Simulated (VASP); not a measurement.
# ZrC (Fm-3m) in VASP: notebook

ZrC is run at these levels: r2SCAN; tasks: relaxation of the atoms.

Everything below comes from runs of VASP 6.6.1. Logs are shortened: lines on timing, memory, paths and dates and some standing lists are left out, and cuts for length are marked.

### 1 The cell of the first run

Symmetry: Fm-3m, No. 225, cubic system. Conventional cell: a = 4.681 Å, b = 4.681 Å, c = 4.681 Å, α = 90.00°, β = 90.00°, γ = 90.00°. Zr (site symmetry m-3m) has 6 C at 2.34 Å within 3.1 Å. C (site symmetry m-3m) has 6 Zr at 2.34 Å within 3.1 Å.

### 2 Relaxation of the atoms, r2SCAN

POSCAR

```
ZrC
1.0
    0.0000000000      2.3402911600      2.3402911600
    2.3402911600      0.0000000000      2.3402911600
    2.3402911600      2.3402911600      0.0000000000
Zr C
1 1
Direct
    0.5000000000      0.5000000000      0.5000000000
    0.0000000000      0.0000000000      0.0000000000
```

INCAR.step1

```
ALGO = Normal
EDIFF = 1E-4
ENCUT = 520
GGA = PE
ISMEAR = -1
LASPH = T
LCHARG = F
LREAL = F
LWAVE = T
NELM = 80
PREC = Accurate
SIGMA = 0.1
```

INCAR.step2

```
ALGO = Normal
EDIFF = 1E-6
EDIFFG = -0.01
ENCUT = 520
IBRION = 2
ISIF = 2
ISMEAR = -1
ISTART = 1
LASPH = T
LCHARG = F
LMIXTAU = T
LREAL = F
LWAVE = F
METAGGA = R2SCAN
NELM = 80
NSW = 50
PREC = Accurate
SIGMA = 0.1
```

KPOINTS

```
k-points
0
Gamma
  12 12 12
```

Potentials or basis: VASP PAW PBE potentials, release 64 (Zr_sv, C).

The run is started by

```
$ cat potpaw_PBE.64/Zr_sv/POTCAR potpaw_PBE.64/C/POTCAR > POTCAR
$ cp INCAR.step1 INCAR
$ mpirun -np 1 vasp_std > vasp.out
$ cp INCAR.step2 INCAR
$ mpirun -np 1 vasp_std > vasp.out
```

OUTCAR:

```text
EDIFF = 1E-6
   EDIFFG = -0.01
   ENCUT = 520
   IBRION = 2
   ISIF = 2
   ISMEAR = -1
   ISTART = 1
   LASPH = T
   LREAL = F
   METAGGA = R2SCAN
   NELM = 80
   NSW = 50
   PREC = Accurate

 ion  position               nearest neighbor table
   1  0.500  0.500  0.500-   2 2.34   2 2.34   2 2.34   2 2.34   2 2.34   2 2.34
   2  0.000  0.000  0.000-   1 2.34   1 2.34   1 2.34   1 2.34   1 2.34   1 2.34

  LATTYP: Found a face centered cubic cell.
 ALAT       =     4.6805823200

  Lattice vectors:

 A1 = (   0.0000000000,   2.3402911600,   2.3402911600)
 A2 = (   2.3402911600,   0.0000000000,   2.3402911600)
 A3 = (   2.3402911600,   2.3402911600,   0.0000000000)

Analysis of symmetry for initial positions (statically):
=====================================================================
 Subroutine PRICEL returns:
 Original cell was already a primitive cell.

 Routine SETGRP: Setting up the symmetry group for a
 face centered cubic supercell.

 Subroutine GETGRP returns: Found 48 space group operations
 (whereof 48 operations were pure point group operations)
 out of a pool of 48 trial point group operations.

The static configuration has the point symmetry O_h .

Analysis of symmetry for dynamics (positions and initial velocities):
=====================================================================
 Subroutine PRICEL returns:
 Original cell was already a primitive cell.

 Routine SETGRP: Setting up the symmetry group for a
 face centered cubic supercell.

 Subroutine GETGRP returns: Found 48 space group operations
 (whereof 48 operations were pure point group operations)
 out of a pool of 48 trial point group operations.

The dynamic configuration has the point symmetry O_h .

 Subroutine INISYM returns: Found 48 space group operations
 (whereof 48 operations are pure point group operations),
 and found     1 'primitive' translations

----------------------------------------------------------------------------------------

                                     Primitive cell

  volume of cell :      25.6354

  direct lattice vectors                    reciprocal lattice vectors
     0.000000000  2.340291160  2.340291160    -0.213648630  0.213648630  0.213648630
     2.340291160  0.000000000  2.340291160     0.213648630 -0.213648630  0.213648630
     2.340291160  2.340291160  0.000000000     0.213648630  0.213648630 -0.213648630

  length of vectors
     3.309671498  3.309671498  3.309671498     0.370050282  0.370050282  0.370050282

  position of ions in fractional coordinates (direct lattice)
     0.500000000  0.500000000  0.500000000
     0.000000000  0.000000000  0.000000000

  ion indices of the primitive-cell ions
   primitive index   ion index
                 1           1
                 2           2

----------------------------------------------------------------------------------------

 KPOINTS: k-points

Automatic generation of k-mesh.
 Grid dimensions read from file:
 generate k-points for:   12   12   12

 Generating k-lattice:

  Cartesian coordinates                     Fractional coordinates (reciprocal lattice)
    -0.017804052  0.017804052  0.017804052     0.083333333  0.000000000  0.000000000
     0.017804052 -0.017804052  0.017804052     0.000000000  0.083333333  0.000000000
     0.017804052  0.017804052 -0.017804052     0.000000000  0.000000000  0.083333333

  Length of vectors
     0.030837524  0.030837524  0.030837524

  Shift w.r.t. Gamma in fractional coordinates (k-lattice)
     0.000000000  0.000000000  0.000000000

 Subroutine IBZKPT returns following result:
 ===========================================

 Found     72 irreducible k-points:

 Following reciprocal coordinates:
            Coordinates               Weight
  0.000000  0.000000  0.000000      1.000000
  0.083333  0.000000  0.000000      8.000000
  0.166667  0.000000  0.000000      8.000000
  0.250000  0.000000  0.000000      8.000000
  0.333333  0.000000  0.000000      8.000000
  0.416667  0.000000  0.000000      8.000000
[... 16 lines left out ...]
  0.500000  0.166667  0.000000     24.000000
 -0.416667  0.166667  0.000000     24.000000
 [... further k-points ...]
   k-points           NKPTS =     72   k-points in BZ     NKDIM =     72   number of bands    NBANDS=     12
   number of dos      NEDOS =    301   number of ions     NIONS =      2
   total plane-waves  NPLWV =  21952
   dimension x,y,z NGX =    28 NGY =   28 NGZ =   28
   dimension x,y,z NGXF=    56 NGYF=   56 NGZF=   56
   ions per type =               1   1
   NGX,Y,Z   is equivalent  to a cutoff of  14.06, 14.06, 14.06 a.u.
   NGXF,Y,Z  is equivalent  to a cutoff of  28.13, 28.13, 28.13 a.u.
 SYSTEM =  unknown system
   PREC   = accura    normal or accurate (medium, high low for compatibility)
   ISTART =      1    job   : 0-new  1-cont  2-samecut
   ICHARG =      0    charge: 1-file 2-atom 10-const
   ISPIN  =      1    spin polarized calculation?
   LNONCOLLINEAR =      F non collinear calculations
   LSORBIT =      F    spin-orbit coupling
   LASPH  =      T    aspherical Exc in radial PAW
   ENCUT  =  520.0 eV  38.22 Ry    6.18 a.u.   6.15  6.15  6.15*2*pi/ulx,y,z
   NELM   =     80;   NELMIN=  2; NELMDL=  0     # of ELM steps
   EDIFF  = 0.1E-05   stopping-criterion for ELM
   LREAL  =      F    real-space projection
   EDIFFG = -.1E-01   stopping-criterion for IOM
   NSW    =     50    number of steps for IOM
   IBRION =      2    ionic relax: 0-MD 1-quasi-New 2-CG
   NFREE  =      1    steps in history (QN), initial steepest desc. (CG)
   ISIF   =      2    stress and relaxation
   ISYM   =      2    0-nonsym 1-usesym 2-fastsym
   POTIM  = 0.5000    time-step for ionic-motion
   TEBEG  =    0.0;   TEEND  =   0.0 temperature during run
   PSTRESS=    0.0 pullay stress
   NELECT =      16.0000    total number of electrons
   NUPDOWN=      -1.0000    fix difference up-down
   EMIN   =  10.00;   EMAX   =-10.00  energy-range for DOS
   EFERMI =   0.00;   METHOD = LEGACY
   ISMEAR =    -1;   SIGMA  =   0.10  broadening in eV -4-tet -1-fermi 0-gaus
   EFERMI_NEDOS =   21; number of points for ismear=-14 and -15
   IALGO  =     38    algorithm
   IMIX   =      4    mixing-type and parameters
     AMIX     =   0.40;   BMIX     =  1.00
     AMIX_MAG =   1.60;   BMIX_MAG =  1.00
  volume/ion in A,a.u.               =      12.82        86.50
  Fermi-wavevector in a.u.,A,eV,Ry     =   1.399055  2.643831 26.631448  1.957356
  Thomas-Fermi vector in A             =   2.522153
   LORBIT       =      0    0 simple, 1 ext, 2 COOP (PROOUT), +10 PAW based schemes
   METAGGA = R2SCAN    functional components
   LHFCALC =     F    Hartree Fock is set to
   AEXX    =    0.0000 exact exchange contribution
   IVDW    =     0    specifies the selected vdW correction
   LEPSILON=     F    determine dielectric tensor
   LRPA    =     F    only Hartree local field effects (RPA)
 conjugate gradient relaxation of ions
 non-spin polarized calculation
  energy-cutoff  :      520.00
  volume of cell :       25.64
 maximum number of plane-waves:       702
 NGX is ok and might be reduce to    28

 number of electron      16.0000000 magnetization

 Free energy of the ion-electron system (eV)
  ---------------------------------------------------
  ext. energy  EPLUGINS =         0.00000000
  ---------------------------------------------------
  free energy    TOTEN  =       -34.72015724 eV

  energy without entropy =      -34.71104142  energy(sigma->0) =      -34.71559933

 E-fermi :   9.8227     XC(G=0): -13.0133

 val. band max:        9.8129784903   @ k =   0.5000   0.5000   0.0000
 cond. band min:       9.9078125755   @ k =   0.0833   0.0000   0.0000
 fundamental gap:      0.0948340852
 Fermi energy:         9.8226581114

 k-point     1 :       0.0000    0.0000    0.0000
  band No.  band energies     occupation
      1     -39.9783      2.00000
      2     -16.9713      2.00000
      3     -16.9713      2.00000
      4     -16.9713      2.00000
      5      -2.2902      2.00000
      6      10.7195      0.00025
      7      10.7195      0.00025
      8      10.7195      0.00025
      9      11.1149      0.00000
     10      11.1149      0.00000
     11      11.1149      0.00000
     12      12.7989      0.00000

 k-point     2 :       0.0833    0.0000    0.0000
  band No.  band energies     occupation
      1     -39.9708      2.00000
      2     -17.0387      2.00000
      3     -16.9768      2.00000
      4     -16.9768      2.00000
      5      -2.1247      2.00000
      6       9.6963      1.55911
      7       9.9078      0.59822
      8       9.9078      0.59822
      9      11.4030      0.00000
     10      11.4030      0.00000
     11      11.7766      0.00000
     12      13.6699      0.00000

 k-point     3 :       0.1667    0.0000    0.0000
  band No.  band energies     occupation
      1     -39.9502      2.00000
      2     -17.2186      2.00000
      3     -16.9916      2.00000
      4     -16.9916      2.00000
      5      -1.6584      2.00000
      6       8.3122      2.00000
      7       8.8156      1.99992
      8       8.8156      1.99992
      9      11.9031      0.00000
     10      11.9031      0.00000
     11      12.3243      0.00000
     12      15.2712      0.00000
[... 286 lines left out ...]
 k-point    23 :       0.5000    0.1667    0.0000
  band No.  band energies     occupation
      1     -39.8557      2.00000
      2     -17.7942      2.00000
      3     -17.1876      2.00000
      4     -17.1082      2.00000
      5       0.2615      2.00000
      6       5.1152      2.00000
      7       6.9613      2.00000
      8       7.2179      2.00000
      9      12.7997      0.00000
     10      14.9129      0.00000
     11      15.4931      0.00000
     12      18.3736      0.00000

 k-point    24 :      -0.4167    0.1667    0.0000
  band No.  band energies     occupation
      1     -39.8538      2.00000
      2     -17.8042      2.00000
      3     -17.2193      2.00000
      4     -17.0852      2.00000
      5       0.4058      2.00000
      6       4.9310      2.00000
      7       6.9429      2.00000
      8       7.0331      2.00000
      9      13.8185      0.00000
     10      14.4194      0.00000
     11      15.0551      0.00000
     12      18.3444      0.00000

 [... further k-points ...]

------------------------ aborting loop because EDIFF is reached ----------------------------------------

  FORCE on cell =-STRESS in cart. coord.  units (eV):
  Direction    XX          YY          ZZ          XY          YZ          ZX
  --------------------------------------------------------------------------------------
  -------------------------------------------------------------------------------------
  Total        0.7987858      0.7987858      0.7987858      0.0000000     -0.0000000     -0.0000000
  in kB       49.9230673     49.9230673     49.9230673      0.0000000     -0.0000000     -0.0000000
  external PRESSURE =      49.9230673 kB  Pullay stress =       0.0000000 kB

 VOLUME and BASIS-vectors are now :
 -----------------------------------------------------------------------------
  energy-cutoff  :      520.00
  volume of cell :       25.64
      direct lattice vectors                 reciprocal lattice vectors
     0.000000000  2.340291160  2.340291160    -0.213648630  0.213648630  0.213648630
     2.340291160  0.000000000  2.340291160     0.213648630 -0.213648630  0.213648630
     2.340291160  2.340291160  0.000000000     0.213648630  0.213648630 -0.213648630

 POSITION                                       TOTAL-FORCE (eV/Angst)
 -----------------------------------------------------------------------------------
      2.34029      2.34029      2.34029        -0.000000     -0.000000     -0.000000
      0.00000      0.00000      0.00000         0.000000      0.000000      0.000000
 -----------------------------------------------------------------------------------
    total drift:                                0.000000      0.000000      0.000000

  FREE ENERGIE OF THE ION-ELECTRON SYSTEM (eV)
  ---------------------------------------------------
  free  energy   TOTEN  =       -34.7201572381 eV

  energy  without entropy=      -34.7110414206  energy(sigma->0) =      -34.71559933

 reached required accuracy - stopping structural energy minimisation
```

Wall time 50 s (1 thread of Intel Xeon 6975P-C (Granite Rapids), shared host); peak memory 0.17 GiB.

What came out:

| Item | Value |
| --- | --- |
| Free energy | -34.7202 eV |
| Pressure after relaxing | 5.0 GPa |
| Band gap on the k mesh | zero (bands 8 and 9 overlap by 1.33 eV) |

Final structure:
```
Zr C
1.0
     0.00000    2.34029    2.34029
     2.34029    0.00000    2.34029
     2.34029    2.34029    0.00000
Zr C
1 1
Direct
  0.50000 0.50000 0.50000
  0.00000 0.00000 0.00000
```

Levels at points of the mesh, in eV from the Fermi level:
```
           k point  band 6  band 7  band 8  band 9  band 10  band 11
(0.00, 0.00, 0.00)    0.90    0.90    0.90    1.29     1.29     1.29
(0.50, 0.00, 0.00)   -5.55   -3.18   -3.18    4.86     4.86     5.77
(0.50, 0.50, 0.00)   -2.22   -1.70   -0.01   -0.01     4.66     6.05
```

Caveat: the relaxation stopped at its first step, so nothing moved; the PAW data sets were made with another functional, which shifts forces and pressure a little.

### 3 Relaxation of the atoms, r2SCAN

This run uses another cell than the first one, of 13.08 Å³/atom.

POSCAR

```
ZrC
1.0
    0.0000000000      2.3561044200      2.3561044200
    2.3561044200      0.0000000000      2.3561044200
    2.3561044200      2.3561044200      0.0000000000
Zr C
1 1
Direct
    0.5000000000      0.5000000000      0.5000000000
    0.0000000000      0.0000000000      0.0000000000
```

INCAR.step1

```
  PREC = Accurate
  ENCUT = 520
  ISMEAR = -1
  SIGMA = 0.1
  LREAL = F
  LASPH = T
  NELM = 80
  GGA = PE
  ALGO = Normal
  EDIFF = 1E-4
  LWAVE = T
  LCHARG = F
```

INCAR.step2

```
  PREC = Accurate
  ENCUT = 520
  EDIFF = 1E-6
  ISMEAR = -1
  SIGMA = 0.1
  LREAL = F
  LASPH = T
  NELM = 80
  ALGO = Normal
  ISIF = 2
  LWAVE = F
  LCHARG = F
  METAGGA = R2SCAN
  LMIXTAU = T
  IBRION = 2
  NSW = 50
  EDIFFG = -0.01
  ISTART = 1
```

KPOINTS

```
Automatic mesh
0
Gamma
  12 12 12
```

Potentials or basis: VASP PAW PBE potentials, release 64 (Zr_sv, C).

The run is started by

```
$ cat potpaw_PBE.64/Zr_sv/POTCAR potpaw_PBE.64/C/POTCAR > POTCAR
$ cp INCAR.step1 INCAR
$ mpirun -np 1 vasp_std > vasp.out
$ cp INCAR.step2 INCAR
$ mpirun -np 1 vasp_std > vasp.out
```

It took 52 s on 1 thread of Intel Xeon 6975P-C (Granite Rapids), shared host; peak memory 0.18 GiB.

It converged, with:

| Quantity | Value |
| --- | --- |
| Free energy | -34.7286 eV |
| Pressure after relaxing | 0.1 GPa |
| Band gap on the k mesh | zero (bands 8 and 9 overlap by 1.32 eV) |

Final structure:
```
CELL_PARAMETERS angstrom
0.00000 2.35610 2.35610
2.35610 0.00000 2.35610
2.35610 2.35610 0.00000
ATOMIC_POSITIONS crystal
Zr 0.50000 0.50000 0.50000
C 0.00000 0.00000 0.00000
```

Levels at points of the mesh, in eV from the Fermi level:
```csv
k point,band 4,band 5,band 6,band 7,band 8,band 9,band 10,band 11,band 12
"(0.00, 0.00, 0.00)",-26.89,-12.04,0.89,0.89,0.89,1.28,1.28,1.28,2.92
"(0.50, 0.00, 0.00)",-26.96,-8.97,-5.47,-3.11,-3.11,4.74,4.74,5.64,6.91
"(0.50, 0.50, 0.00)",-27.17,-10.90,-2.25,-1.64,-0.03,-0.03,4.55,5.90,5.90
```

Caveat: the relaxation stopped at its first step, so nothing moved; the PAW data sets were made with another functional, which shifts forces and pressure a little.

The gap in the log of VASP goes by the Fermi energy; the results here count the filled bands.